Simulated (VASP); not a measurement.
# BiS2 (P-1) in VASP: single point with PBEsol

Aim: the single point of BiS2 with PBEsol.

Everything below comes from runs of VASP 6.6.1. Logs are shortened: lines on timing, memory, paths and dates and some standing lists are left out, and cuts for length are marked.

**1. The cell of the first run**

The typed cell holds 6 atoms: a = 4.093 Å, b = 4.100 Å, c = 11.356 Å, α = 90.01°, β = 79.64°, γ = 120.04°.

**2. Single point, PBEsol**

The input, INCAR:

```
SYSTEM = BiS2
  PREC = Accurate
  ENCUT = 500
  EDIFF = 1E-6
  ISMEAR = -1
  SIGMA = 0.05
  LREAL = .False.
  LASPH = .True.
  NELM = 120
  ALGO = Normal
  ISIF = 2
  LWAVE = .False.
  LCHARG = .False.
  GGA = PS
  NBANDS = 36
  GGA_COMPAT = .False.
```

The input, KPOINTS:

```
Automatic mesh
0
Gamma
  6 6 2
  0 0 0
```

The input, POSCAR:

```
BiS2
1.0
    4.0763592272     -0.0116161868      0.3733222023
   -2.0507562627      3.5501622441     -0.0003324125
    1.0172978075      0.5869907166     11.2947092328
Bi S
2 4
Direct
    0.5154107579      0.2709495683      0.2560851962
    0.5167859909      0.7714406902      0.7513721864
    0.0789301417      0.5527219660      0.4108836413
    0.7662201583      0.3962141714      0.8772897424
    0.2660263226      0.6462019736      0.1301572483
    0.9532892827      0.4896834738      0.5965658203
```

Potentials or basis: VASP PAW PBE potentials, release 64 (Bi_d, S).

Run with:

```
cat potpaw_PBE.64/Bi_d/POTCAR potpaw_PBE.64/S/POTCAR > POTCAR
mpirun -np 1 vasp_std > vasp.out
```

OUTCAR:

```text
SYSTEM = BiS2
   PREC = Accurate
   ENCUT = 500
   EDIFF = 1E-6
   ISMEAR = -1
   LREAL = .False.
   LASPH = .True.
   NELM = 120
   ISIF = 2
   GGA = PS

 ion  position               nearest neighbor table
   1  0.515  0.271  0.256-   5 2.75   5 2.75   5 2.75   3 2.92   3 2.92   3 2.93
   2  0.517  0.771  0.751-   4 2.75   4 2.75   4 2.75   6 2.92   6 2.92   6 2.93
   3  0.079  0.553  0.411-   6 2.06   1 2.92   1 2.92   1 2.93
   4  0.766  0.396  0.877-   2 2.75   2 2.75   2 2.75
   5  0.266  0.646  0.130-   1 2.75   1 2.75   1 2.75
   6  0.953  0.490  0.597-   3 2.06   2 2.92   2 2.92   2 2.93

  LATTYP: Found a base centered monoclinic cell.
 ALAT       =    54.0022400917
 B/A-ratio  =     0.0759210902
 C/A-ratio  =     0.2700002290
 COS(beta)  =    -0.9949888328

  Lattice vectors:

 A1 = ( -10.1621607712,  -8.2394573610, -23.7087202475)
 A2 = ( -12.2129170339,  -4.6892951169, -23.7090526600)
 A3 = (   7.1192599992,   4.1139205871,  12.0410212249)

Analysis of symmetry for initial positions (statically):
=====================================================================
 Subroutine PRICEL returns:
 Original cell was already a primitive cell.

 Routine SETGRP: Setting up the symmetry group for a
 base centered monoclinic supercell.

 Subroutine GETGRP returns: Found  1 space group operations
 (whereof  1 operations were pure point group operations)
 out of a pool of  4 trial point group operations.

The static configuration has the point symmetry C_1 .

Analysis of symmetry for dynamics (positions and initial velocities):
=====================================================================
 Subroutine PRICEL returns:
 Original cell was already a primitive cell.

 Routine SETGRP: Setting up the symmetry group for a
 base centered monoclinic supercell.

 Subroutine GETGRP returns: Found  1 space group operations
 (whereof  1 operations were pure point group operations)
 out of a pool of  4 trial point group operations.

The dynamic configuration has the point symmetry C_1 .

 Subroutine INISYM returns: Found  1 space group operations
 (whereof  1 operations are pure point group operations),
 and found     1 'primitive' translations

----------------------------------------------------------------------------------------

                                     Primitive cell

  volume of cell :     161.3881

  direct lattice vectors                    reciprocal lattice vectors
     4.076359227 -0.011616187  0.373322202     0.248458473  0.143519596 -0.029837061
    -2.050756263  3.550162244 -0.000332412     0.002170780  0.282929827 -0.014899499
     1.017297808  0.586990717 11.294709233    -0.008212194 -0.004735403  0.089522790

  length of vectors
     4.093434860  4.099908940 11.355611370     0.288478313  0.283330186  0.090023298

  position of ions in fractional coordinates (direct lattice)
     0.515410758  0.270949568  0.256085196
     0.516785991  0.771440690  0.751372186
     0.078930142  0.552721966  0.410883641
     0.766220158  0.396214171  0.877289742
     0.266026323  0.646201974  0.130157248
     0.953289283  0.489683474  0.596565820

  ion indices of the primitive-cell ions
   primitive index   ion index
                 1           1
                 2           2
                 3           3
                 4           4
                 5           5
                 6           6

----------------------------------------------------------------------------------------

 KPOINTS: Automatic mesh

Automatic generation of k-mesh.
 Grid dimensions read from file:
 generate k-points for:    6    6    2

 Generating k-lattice:

  Cartesian coordinates                     Fractional coordinates (reciprocal lattice)
     0.041409745  0.023919933 -0.004972844     0.166666667  0.000000000  0.000000000
     0.000361797  0.047154971 -0.002483250    -0.000000000  0.166666667  0.000000000
    -0.004106097 -0.002367702  0.044761395     0.000000000 -0.000000000  0.500000000

  Length of vectors
     0.048079719  0.047221698  0.045011649

  Shift w.r.t. Gamma in fractional coordinates (k-lattice)
     0.000000000  0.000000000  0.000000000

 Subroutine IBZKPT returns following result:
 ===========================================

 Found     40 irreducible k-points:

 Following reciprocal coordinates:
            Coordinates               Weight
  0.000000  0.000000  0.000000      1.000000
  0.166667  0.000000  0.000000      2.000000
  0.333333  0.000000  0.000000      2.000000
  0.500000  0.000000  0.000000      1.000000
 -0.000000  0.166667  0.000000      2.000000
  0.166667  0.166667  0.000000      2.000000
[... 16 lines left out ...]
  0.333333  0.000000  0.500000      2.000000
  0.500000  0.000000  0.500000      1.000000
 [... further k-points ...]
   k-points           NKPTS =     40   k-points in BZ     NKDIM =     40   number of bands    NBANDS=     36
   number of dos      NEDOS =    301   number of ions     NIONS =      6
   total plane-waves  NPLWV =  75600
   dimension x,y,z NGX =    30 NGY =   30 NGZ =   84
   dimension x,y,z NGXF=    60 NGYF=   60 NGZF=  168
   ions per type =               2   4
   NGX,Y,Z   is equivalent  to a cutoff of  12.18, 12.16, 12.30 a.u.
   NGXF,Y,Z  is equivalent  to a cutoff of  24.37, 24.33, 24.60 a.u.
 SYSTEM =  BiS2
   PREC   = accura    normal or accurate (medium, high low for compatibility)
   ISTART =      0    job   : 0-new  1-cont  2-samecut
   ICHARG =      2    charge: 1-file 2-atom 10-const
   ISPIN  =      1    spin polarized calculation?
   LNONCOLLINEAR =      F non collinear calculations
   LSORBIT =      F    spin-orbit coupling
   LASPH  =      T    aspherical Exc in radial PAW
   ENCUT  =  500.0 eV  36.75 Ry    6.06 a.u.   7.46  7.48 20.70*2*pi/ulx,y,z
   NELM   =    120;   NELMIN=  2; NELMDL= -5     # of ELM steps
   EDIFF  = 0.1E-05   stopping-criterion for ELM
   LREAL  =      F    real-space projection
   EDIFFG = 0.1E-04   stopping-criterion for IOM
   NSW    =      0    number of steps for IOM
   IBRION =     -1    ionic relax: 0-MD 1-quasi-New 2-CG
   NFREE  =      0    steps in history (QN), initial steepest desc. (CG)
   ISIF   =      2    stress and relaxation
   ISYM   =      2    0-nonsym 1-usesym 2-fastsym
   POTIM  = 0.5000    time-step for ionic-motion
   TEBEG  =    0.0;   TEEND  =   0.0 temperature during run
   PSTRESS=    0.0 pullay stress
   NELECT =      54.0000    total number of electrons
   NUPDOWN=      -1.0000    fix difference up-down
   EMIN   =  10.00;   EMAX   =-10.00  energy-range for DOS
   EFERMI =   0.00;   METHOD = LEGACY
   ISMEAR =    -1;   SIGMA  =   0.05  broadening in eV -4-tet -1-fermi 0-gaus
   EFERMI_NEDOS =   21; number of points for ismear=-14 and -15
   IALGO  =     38    algorithm
   IMIX   =      4    mixing-type and parameters
     AMIX     =   0.40;   BMIX     =  1.00
     AMIX_MAG =   1.60;   BMIX_MAG =  1.00
  volume/ion in A,a.u.               =      26.90       181.52
  Fermi-wavevector in a.u.,A,eV,Ry     =   1.136533  2.147737 17.574759  1.291708
  Thomas-Fermi vector in A             =   2.273239
   LORBIT       =      0    0 simple, 1 ext, 2 COOP (PROOUT), +10 PAW based schemes
   GGA     = PS    functional components
   LHFCALC =     F    Hartree Fock is set to
   AEXX    =    0.0000 exact exchange contribution
   IVDW    =     0    specifies the selected vdW correction
   LEPSILON=     F    determine dielectric tensor
   LRPA    =     F    only Hartree local field effects (RPA)
 non-spin polarized calculation
  energy-cutoff  :      500.00
  volume of cell :      161.39
 maximum number of plane-waves:      4131
 NGX is ok and might be reduce to    30

 number of electron      54.0000001 magnetization

 Free energy of the ion-electron system (eV)
  ---------------------------------------------------
  ext. energy  EPLUGINS =         0.00000000
  ---------------------------------------------------
  free energy    TOTEN  =       -27.18902701 eV

  energy without entropy =      -27.18902529  energy(sigma->0) =      -27.18902615

 E-fermi :   4.7987     XC(G=0):  -9.2667

 val. band max:        4.1778158389   @ k =   0.1667   0.3333   0.0000
 cond. band min:       5.3736137287   @ k =  -0.0000   0.5000   0.5000
 fundamental gap:      1.1957978898
 Fermi energy:         4.7986546506

 k-point     1 :       0.0000    0.0000    0.0000
  band No.  band energies     occupation
      1     -18.5211      2.00000
      2     -18.5210      2.00000
      3     -18.5208      2.00000
      4     -18.5207      2.00000
      5     -18.5026      2.00000
      6     -18.5024      2.00000
[... 28 lines left out ...]
     35       9.5503      0.00000
     36      11.2661      0.00000

 k-point     2 :       0.1667    0.0000    0.0000
  band No.  band energies     occupation
      1     -18.5240      2.00000
      2     -18.5239      2.00000
      3     -18.5130      2.00000
      4     -18.5129      2.00000
      5     -18.4973      2.00000
      6     -18.4971      2.00000
[... 28 lines left out ...]
     35       9.8960      0.00000
     36      11.1065      0.00000

 k-point     3 :       0.3333    0.0000    0.0000
  band No.  band energies     occupation
      1     -18.5311      2.00000
      2     -18.5310      2.00000
      3     -18.5038      2.00000
      4     -18.5033      2.00000
      5     -18.4974      2.00000
      6     -18.4973      2.00000
[... 28 lines left out ...]
     35      10.6290      0.00000
     36      11.1839      0.00000
[... 742 lines left out ...]
 k-point    23 :       0.3333    0.0000    0.5000
  band No.  band energies     occupation
      1     -18.5311      2.00000
      2     -18.5310      2.00000
      3     -18.5038      2.00000
      4     -18.5033      2.00000
      5     -18.4973      2.00000
      6     -18.4972      2.00000
[... 28 lines left out ...]
     35      10.8779      0.00000
     36      10.9481      0.00000

 k-point    24 :       0.5000    0.0000    0.5000
  band No.  band energies     occupation
      1     -18.5349      2.00000
      2     -18.5348      2.00000
      3     -18.5094      2.00000
      4     -18.5087      2.00000
      5     -18.4932      2.00000
      6     -18.4931      2.00000
[... 28 lines left out ...]
     35      11.1446      0.00000
     36      12.1419      0.00000

 [... further k-points ...]

------------------------ aborting loop because EDIFF is reached ----------------------------------------

  FORCE on cell =-STRESS in cart. coord.  units (eV):
  Direction    XX          YY          ZZ          XY          YZ          ZX
  --------------------------------------------------------------------------------------
  -------------------------------------------------------------------------------------
  Total       -0.0268202     -0.0358838     -0.1453450      0.0053995      0.0107378      0.0160344
  in kB       -0.2662568     -0.3562359     -1.4429098      0.0536039      0.1065991      0.1591809
  external PRESSURE =      -0.6884675 kB  Pullay stress =       0.0000000 kB

 VOLUME and BASIS-vectors are now :
 -----------------------------------------------------------------------------
  energy-cutoff  :      500.00
  volume of cell :      161.39
      direct lattice vectors                 reciprocal lattice vectors
     4.076359227 -0.011616187  0.373322202     0.248458473  0.143519596 -0.029837061
    -2.050756263  3.550162244 -0.000332412     0.002170780  0.282929827 -0.014899499
     1.017297808  0.586990717 11.294709233    -0.008212194 -0.004735403  0.089522790

 POSITION                                       TOTAL-FORCE (eV/Angst)
 -----------------------------------------------------------------------------------
      1.80586      1.10625      3.08473        -0.000218     -0.000933     -0.003353
      1.28894      3.17379      8.67920         0.000931      0.000579      0.002187
     -0.39376      2.20252      4.67009        -0.009646     -0.005206      0.095256
      3.20331      1.91268     10.19465        -0.001640     -0.000853      0.010353
     -0.10838      2.36743      1.56919         0.001111      0.000910     -0.009572
      3.48861      2.07756      7.09376         0.009462      0.005502     -0.094870
 -----------------------------------------------------------------------------------
    total drift:                                0.000456     -0.000907     -0.000758

  FREE ENERGIE OF THE ION-ELECTRON SYSTEM (eV)
  ---------------------------------------------------
  free  energy   TOTEN  =       -27.1890270084 eV

  energy  without entropy=      -27.1890252918  energy(sigma->0) =      -27.18902615
```

Run time: 2.6 min. Hardware: 1 thread of Oxide Virtual Turin-like, shared host; peak memory 0.31 GiB.

Results:

```
Free energy            : -27.1890 eV
Pressure               : -0.1 GPa
Largest force          : 0.096 eV/Å
Band gap on the k mesh : 1.20 eV (least direct gap 1.38 eV)
```

Forces on the atoms (eV/Å):
```
Bi   0.000 -0.001 -0.003
Bi   0.001  0.001  0.002
S   -0.010 -0.005  0.095
S   -0.002 -0.001  0.010
S    0.001  0.001 -0.010
S    0.009  0.006 -0.095
```

Stress tensor (GPa, compression positive):
```
-0.03  0.01  0.02
 0.01 -0.04  0.01
 0.02  0.01 -0.14
```

Levels at points of the mesh, in eV from the valence-band top:
| k point | band 23 | band 24 | band 25 | band 26 | band 27 | band 28 | band 29 | band 30 | band 31 | band 32 |
| --- | --- | --- | --- | --- | --- | --- | --- | --- | --- | --- |
| (0.00, 0.00, 0.00) | -1.38 | -1.37 | -0.43 | -0.18 | -0.17 | 1.20 | 1.62 | 2.30 | 2.31 | 2.57 |
| (0.50, 0.00, 0.00) | -2.13 | -1.67 | -1.06 | -0.65 | -0.40 | 1.20 | 2.78 | 3.01 | 3.10 | 3.16 |
| (0.00, 0.50, 0.00) | -1.98 | -1.91 | -1.76 | -0.56 | -0.49 | 1.83 | 2.50 | 2.88 | 3.29 | 3.52 |
| (0.50, 0.50, 0.00) | -1.98 | -1.91 | -1.76 | -0.56 | -0.49 | 1.83 | 2.50 | 2.88 | 3.29 | 3.52 |
| (0.00, 0.00, 0.50) | -1.57 | -1.56 | -0.45 | -0.12 | -0.11 | 1.44 | 1.89 | 2.37 | 2.38 | 2.50 |
| (0.50, 0.00, 0.50) | -1.99 | -1.91 | -1.76 | -0.57 | -0.50 | 1.83 | 2.51 | 2.87 | 3.28 | 3.52 |
| (0.00, 0.50, 0.50) | -2.12 | -1.66 | -1.06 | -0.66 | -0.39 | 1.20 | 2.79 | 3.02 | 3.11 | 3.17 |
| (0.50, 0.50, 0.50) | -2.12 | -1.66 | -1.06 | -0.66 | -0.39 | 1.20 | 2.79 | 3.02 | 3.10 | 3.17 |

Caveat: the PAW data sets were made with another functional, which shifts forces and pressure a little; spin-orbit coupling is left out, which moves the levels of the heavy elements.
